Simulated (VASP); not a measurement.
B: single point with PBE

B:

```xyz
2
Lattice="-2.0133 2.0133 0.7884 2.0133 -2.0133 0.7884 2.0133 2.0133 -0.7884" Properties=species:S:1:pos:R:3 pbc="T T T"
B     0.0000   -1.0066   -0.1971
B     0.0000    1.0066    0.1971
```

- Program: VASP 6.6.1
- Task: single point
- Functional: PBE
- Potentials or basis: VASP PAW PBE potentials, release 64 (B)
- Cutoff: 500 eV
- k mesh: 21 × 21 × 21
- Occupations: fermi-dirac, width 0.05 eV
- Spin: no spin polarisation

- Pressure: 27.7 GPa
- Band gap on the k mesh: zero (bands 3 and 4 overlap by 13.40 eV)

Levels at points of the mesh, in eV from the Fermi level:
```
           k point  band 1  band 2  band 3  band 4  band 5  band 6  band 7  band 8
(0.00, 0.00, 0.00)  -17.52   -5.24   -5.24   -1.23    4.88    7.83    7.83   18.18
```

Wall time 51 s on 1 thread of Intel Xeon 8481C, with other jobs on the host, peak memory 0.19 GiB.

Caveat: the cell stands under pressure.
